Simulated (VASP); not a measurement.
# Ni3RuN (Pm-3m) in VASP: single point with PBEsol

Aim: the single point of Ni3RuN with PBEsol.

Program: VASP 6.6.1. These are calculated values, not measurements. Logs are shortened: lines on timing, memory, paths and dates and some standing lists are left out, and cuts for length are marked.

## Step 1: The cell of the first run

Symmetry: Pm-3m, No. 221, cubic system. Conventional cell: a = 3.745 Å, b = 3.745 Å, c = 3.745 Å, α = 90.00°, β = 90.00°, γ = 90.00°. Within 3.5 Å of Ru (site symmetry m-3m) lie 12 Ni at 2.65 Å and 8 N at 3.24 Å. Within 2.5 Å of Ni (site symmetry 4/mmm) lie 2 N at 1.87 Å. N (site symmetry m-3m) has 6 Ni at 1.87 Å within 2.5 Å.

## Step 2: Single point, PBEsol

The input, INCAR:

```
SYSTEM = Ni3RuN
ALGO     = Normal         ! electronic algorithm
EDIFF    = 1E-6           ! SCF threshold, eV
ENCUT    = 600            ! plane-wave cutoff, eV
GGA      = PS             ! functional
GGA_COMPAT= .FALSE.      
ISIF     = 2              ! what is computed and relaxed
ISMEAR   = -1             ! smearing method
LASPH    = .TRUE.         ! aspherical terms in the spheres
LCHARG   = .TRUE.         ! write CHGCAR
LELF     = .TRUE.         ! ELF
LREAL    = .FALSE.        ! projectors in reciprocal space
LVHAR    = .TRUE.       
LWAVE    = .FALSE.        ! write WAVECAR
NBANDS   = 32             ! bands
NELM     = 120            ! most SCF steps
PREC     = Accurate       ! precision mode
SIGMA    = 0.0185         ! smearing width, eV
```

The input, KPOINTS:

```
k-points
0
G
  9 9 9
  0 0 0
```

The input, POSCAR:

```
Ni3RuN
1.0
    3.7447150000      0.0000000000      0.0000000000
    0.0000000000      3.7447150000      0.0000000000
    0.0000000000      0.0000000000      3.7447150000
Ru Ni N
1 3 1
Direct
    0.0000000000      0.0000000000      0.0000000000
    0.0000000000      0.5000000000      0.5000000000
    0.5000000000      0.0000000000      0.5000000000
    0.5000000000      0.5000000000      0.0000000000
    0.5000000000      0.5000000000      0.5000000000
```

Potentials or basis: VASP PAW PBE potentials, release 64 (Ru_pv, Ni, N).

Command:

```console
> cat potpaw_PBE.64/Ru_pv/POTCAR potpaw_PBE.64/Ni/POTCAR potpaw_PBE.64/N/POTCAR > POTCAR
> mpirun -np 1 vasp_std > vasp.out
```

OUTCAR:

```text
SYSTEM = Ni3RuN
   EDIFF = 1E-6
   ENCUT = 600
   GGA = PS
   ISIF = 2
   ISMEAR = -1
   LASPH = .TRUE.
   LREAL = .FALSE.
   NELM = 120
   PREC = Accurate

 ion  position               nearest neighbor table
   1  0.000  0.000  0.000-   2 2.65   3 2.65   4 2.65   2 2.65   3 2.65   2 2.65   4 2.65   2 2.65
                             3 2.65   4 2.65   3 2.65   4 2.65
   2  0.000  0.500  0.500-   5 1.87   5 1.87   4 2.65   1 2.65   1 2.65   4 2.65   1 2.65   3 2.65
                             1 2.65   3 2.65   4 2.65   3 2.65   4 2.65   3 2.65
   3  0.500  0.000  0.500-   5 1.87   5 1.87   4 2.65   1 2.65   1 2.65   4 2.65   2 2.65   4 2.65
                             2 2.65   4 2.65   1 2.65   2 2.65   1 2.65   2 2.65
   4  0.500  0.500  0.000-   5 1.87   5 1.87   3 2.65   1 2.65   2 2.65   3 2.65   2 2.65   1 2.65
                             3 2.65   3 2.65   1 2.65   2 2.65   2 2.65   1 2.65
   5  0.500  0.500  0.500-   2 1.87   3 1.87   4 1.87   4 1.87   3 1.87   2 1.87

  LATTYP: Found a simple cubic cell.
 ALAT       =     3.7447150000

  Lattice vectors:

 A1 = (   3.7447150000,   0.0000000000,   0.0000000000)
 A2 = (   0.0000000000,   3.7447150000,   0.0000000000)
 A3 = (   0.0000000000,   0.0000000000,   3.7447150000)

Analysis of symmetry for initial positions (statically):
=====================================================================
 Subroutine PRICEL returns:
 Original cell was already a primitive cell.

 Routine SETGRP: Setting up the symmetry group for a
 simple cubic supercell.

 Subroutine GETGRP returns: Found 48 space group operations
 (whereof 48 operations were pure point group operations)
 out of a pool of 48 trial point group operations.

The static configuration has the point symmetry O_h .

Analysis of symmetry for dynamics (positions and initial velocities):
=====================================================================
 Subroutine PRICEL returns:
 Original cell was already a primitive cell.

 Routine SETGRP: Setting up the symmetry group for a
 simple cubic supercell.

 Subroutine GETGRP returns: Found 48 space group operations
 (whereof 48 operations were pure point group operations)
 out of a pool of 48 trial point group operations.

The dynamic configuration has the point symmetry O_h .

 Subroutine INISYM returns: Found 48 space group operations
 (whereof 48 operations are pure point group operations),
 and found     1 'primitive' translations

----------------------------------------------------------------------------------------

                                     Primitive cell

  volume of cell :      52.5117

  direct lattice vectors                    reciprocal lattice vectors
     3.744715000  0.000000000  0.000000000     0.267043019  0.000000000  0.000000000
     0.000000000  3.744715000  0.000000000     0.000000000  0.267043019  0.000000000
     0.000000000  0.000000000  3.744715000     0.000000000  0.000000000  0.267043019

  length of vectors
     3.744715000  3.744715000  3.744715000     0.267043019  0.267043019  0.267043019

  position of ions in fractional coordinates (direct lattice)
     0.000000000  0.000000000  0.000000000
     0.000000000  0.500000000  0.500000000
     0.500000000  0.000000000  0.500000000
     0.500000000  0.500000000  0.000000000
     0.500000000  0.500000000  0.500000000

  ion indices of the primitive-cell ions
   primitive index   ion index
                 1           1
                 2           2
                 3           3
                 4           4
                 5           5

----------------------------------------------------------------------------------------

 KPOINTS: k-points

Automatic generation of k-mesh.
 Grid dimensions read from file:
 generate k-points for:    9    9    9

 Generating k-lattice:

  Cartesian coordinates                     Fractional coordinates (reciprocal lattice)
     0.029671447  0.000000000  0.000000000     0.111111111  0.000000000  0.000000000
     0.000000000  0.029671447  0.000000000     0.000000000  0.111111111  0.000000000
     0.000000000  0.000000000  0.029671447     0.000000000  0.000000000  0.111111111

  Length of vectors
     0.029671447  0.029671447  0.029671447

  Shift w.r.t. Gamma in fractional coordinates (k-lattice)
     0.000000000  0.000000000  0.000000000

 Subroutine IBZKPT returns following result:
 ===========================================

 Found     35 irreducible k-points:

 Following reciprocal coordinates:
            Coordinates               Weight
  0.000000  0.000000  0.000000      1.000000
  0.111111  0.000000  0.000000      6.000000
  0.222222  0.000000  0.000000      6.000000
  0.333333  0.000000  0.000000      6.000000
  0.444444  0.000000  0.000000      6.000000
  0.111111  0.111111  0.000000     12.000000
[... 16 lines left out ...]
  0.333333  0.333333  0.111111     24.000000
  0.444444  0.333333  0.111111     48.000000
 [... further k-points ...]
   k-points           NKPTS =     35   k-points in BZ     NKDIM =     35   number of bands    NBANDS=     32
   number of dos      NEDOS =    301   number of ions     NIONS =      5
   total plane-waves  NPLWV =  27000
   dimension x,y,z NGX =    30 NGY =   30 NGZ =   30
   dimension x,y,z NGXF=    60 NGYF=   60 NGZF=   60
   ions per type =               1   3   1
   NGX,Y,Z   is equivalent  to a cutoff of  13.32, 13.32, 13.32 a.u.
   NGXF,Y,Z  is equivalent  to a cutoff of  26.64, 26.64, 26.64 a.u.
 SYSTEM =  Ni3RuN
   PREC   = accura    normal or accurate (medium, high low for compatibility)
   ISTART =      0    job   : 0-new  1-cont  2-samecut
   ICHARG =      2    charge: 1-file 2-atom 10-const
   ISPIN  =      1    spin polarized calculation?
   LNONCOLLINEAR =      F non collinear calculations
   LSORBIT =      F    spin-orbit coupling
   LASPH  =      T    aspherical Exc in radial PAW
   ENCUT  =  600.0 eV  44.10 Ry    6.64 a.u.   7.48  7.48  7.48*2*pi/ulx,y,z
   NELM   =    120;   NELMIN=  2; NELMDL= -5     # of ELM steps
   EDIFF  = 0.1E-05   stopping-criterion for ELM
   LREAL  =      F    real-space projection
   EDIFFG = 0.1E-04   stopping-criterion for IOM
   NSW    =      0    number of steps for IOM
   IBRION =     -1    ionic relax: 0-MD 1-quasi-New 2-CG
   NFREE  =      0    steps in history (QN), initial steepest desc. (CG)
   ISIF   =      2    stress and relaxation
   ISYM   =      2    0-nonsym 1-usesym 2-fastsym
   POTIM  = 0.5000    time-step for ionic-motion
   TEBEG  =    0.0;   TEEND  =   0.0 temperature during run
   PSTRESS=    0.0 pullay stress
   NELECT =      49.0000    total number of electrons
   NUPDOWN=      -1.0000    fix difference up-down
   EMIN   =  10.00;   EMAX   =-10.00  energy-range for DOS
   EFERMI =   0.00;   METHOD = LEGACY
   ISMEAR =    -1;   SIGMA  =   0.02  broadening in eV -4-tet -1-fermi 0-gaus
   EFERMI_NEDOS =   21; number of points for ismear=-14 and -15
   IALGO  =     38    algorithm
   IMIX   =      4    mixing-type and parameters
     AMIX     =   0.40;   BMIX     =  1.00
     AMIX_MAG =   1.60;   BMIX_MAG =  1.00
  volume/ion in A,a.u.               =      10.50        70.87
  Fermi-wavevector in a.u.,A,eV,Ry     =   1.599760  3.023107 34.820453  2.559231
  Thomas-Fermi vector in A             =   2.697002
   LORBIT       =      0    0 simple, 1 ext, 2 COOP (PROOUT), +10 PAW based schemes
   GGA     = PS    functional components
   LHFCALC =     F    Hartree Fock is set to
   AEXX    =    0.0000 exact exchange contribution
   IVDW    =     0    specifies the selected vdW correction
   LEPSILON=     F    determine dielectric tensor
   LRPA    =     F    only Hartree local field effects (RPA)
 non-spin polarized calculation
  energy-cutoff  :      600.00
  volume of cell :       52.51
 maximum number of plane-waves:      1775
 NGX is ok and might be reduce to    30

 number of electron      48.9999982 magnetization

 Free energy of the ion-electron system (eV)
  ---------------------------------------------------
  ext. energy  EPLUGINS =         0.00000000
  ---------------------------------------------------
  free energy    TOTEN  =       -35.81706095 eV

  energy without entropy =      -35.80718457  energy(sigma->0) =      -35.81212276

 E-fermi :   9.8903     XC(G=0): -13.5922

 val. band max:        9.8889079699   @ k =   0.3333   0.0000   0.0000
 cond. band min:       9.9000799117   @ k =   0.4444   0.4444   0.2222
 fundamental gap:      0.0111719418
 Fermi energy:         9.8903349456

 k-point     1 :       0.0000    0.0000    0.0000
  band No.  band energies     occupation
      1     -32.2079      2.00000
      2     -32.2079      2.00000
      3     -32.2079      2.00000
      4      -7.3928      2.00000
      5       3.3327      2.00000
      6       4.8792      2.00000
[... 24 lines left out ...]
     31      15.7630      0.00000
     32      18.5872      0.00000

 k-point     2 :       0.1111    0.0000    0.0000
  band No.  band energies     occupation
      1     -32.2100      2.00000
      2     -32.2079      2.00000
      3     -32.2079      2.00000
      4      -7.3381      2.00000
      5       3.3271      2.00000
      6       4.5448      2.00000
[... 24 lines left out ...]
     31      15.9638      0.00000
     32      18.4166      0.00000

 k-point     3 :       0.2222    0.0000    0.0000
  band No.  band energies     occupation
      1     -32.2150      2.00000
      2     -32.2079      2.00000
      3     -32.2079      2.00000
      4      -7.1936      2.00000
      5       2.9791      2.00000
      6       4.3940      2.00000
[... 24 lines left out ...]
     31      16.3843      0.00000
     32      18.0038      0.00000

 k-point     4 :       0.3333    0.0000    0.0000
  band No.  band energies     occupation
      1     -32.2208      2.00000
      2     -32.2079      2.00000
      3     -32.2079      2.00000
      4      -7.0173      2.00000
      5       2.3269      2.00000
      6       4.1561      2.00000
[... 654 lines left out ...]
     31      17.9000      0.00000
     32      18.0867      0.00000

 k-point    23 :       0.3333    0.3333    0.1111
  band No.  band energies     occupation
      1     -32.2197      2.00000
      2     -32.2187      2.00000
      3     -32.2094      2.00000
      4      -6.6023      2.00000
      5       2.3736      2.00000
      6       2.4673      2.00000
[... 24 lines left out ...]
     31      17.7151      0.00000
     32      18.4315      0.00000

 k-point    24 :       0.4444    0.3333    0.1111
  band No.  band energies     occupation
      1     -32.2225      2.00000
      2     -32.2188      2.00000
      3     -32.2093      2.00000
      4      -6.4834      2.00000
      5       2.0047      2.00000
      6       2.4197      2.00000
[... 24 lines left out ...]
     31      17.7847      0.00000
     32      18.8761      0.00000

 [... further k-points ...]
[... 5 lines left out ...]
  --------------------------------------------------------------------------------------
  -------------------------------------------------------------------------------------
  Total       -1.2786525     -1.2786525     -1.2786525     -0.0000000     -0.0000000     -0.0000000
  in kB      -39.0127704    -39.0127704    -39.0127704     -0.0000000     -0.0000000     -0.0000000
  external PRESSURE =     -39.0127704 kB  Pullay stress =       0.0000000 kB

 VOLUME and BASIS-vectors are now :
 -----------------------------------------------------------------------------
  energy-cutoff  :      600.00
  volume of cell :       52.51
      direct lattice vectors                 reciprocal lattice vectors
     3.744715000  0.000000000  0.000000000     0.267043019  0.000000000  0.000000000
     0.000000000  3.744715000  0.000000000     0.000000000  0.267043019  0.000000000
     0.000000000  0.000000000  3.744715000     0.000000000  0.000000000  0.267043019

 POSITION                                       TOTAL-FORCE (eV/Angst)
 -----------------------------------------------------------------------------------
      0.00000      0.00000      0.00000         0.000000      0.000000      0.000000
      0.00000      1.87236      1.87236         0.000000      0.000000      0.000000
      1.87236      0.00000      1.87236         0.000000      0.000000      0.000000
      1.87236      1.87236      0.00000         0.000000      0.000000      0.000000
      1.87236      1.87236      1.87236         0.000000      0.000000      0.000000
 -----------------------------------------------------------------------------------
    total drift:                                0.000000      0.000000     -0.000000

  FREE ENERGIE OF THE ION-ELECTRON SYSTEM (eV)
  ---------------------------------------------------
  free  energy   TOTEN  =       -35.8170609543 eV

  energy  without entropy=      -35.8071845728  energy(sigma->0) =      -35.81212276
```

Run time: 70 s. Hardware: 1 thread of Intel Xeon (Emerald Rapids), shared host; peak memory 0.22 GiB.

Results:

```yaml
Free_energy: -35.8171 eV
Pressure: -3.9 GPa
Band_gap_on_the_k_mesh: zero (an odd number of electrons rules out a gap without spin polarisation)
```

Levels at points of the mesh, in eV from the Fermi level:
```
           k point  band 23  band 24  band 25  band 26  band 27  band 28
(0.00, 0.00, 0.00)     0.22     0.22     1.00     1.00     1.00     2.02
```

Caveat: the cell stands under tension; the PAW data sets were made with another functional, which shifts forces and pressure a little; the run has no spin polarisation. With open d or f shells a metallic result of PBEsol can be an artefact of self-interaction; +U or a hybrid may open a gap.
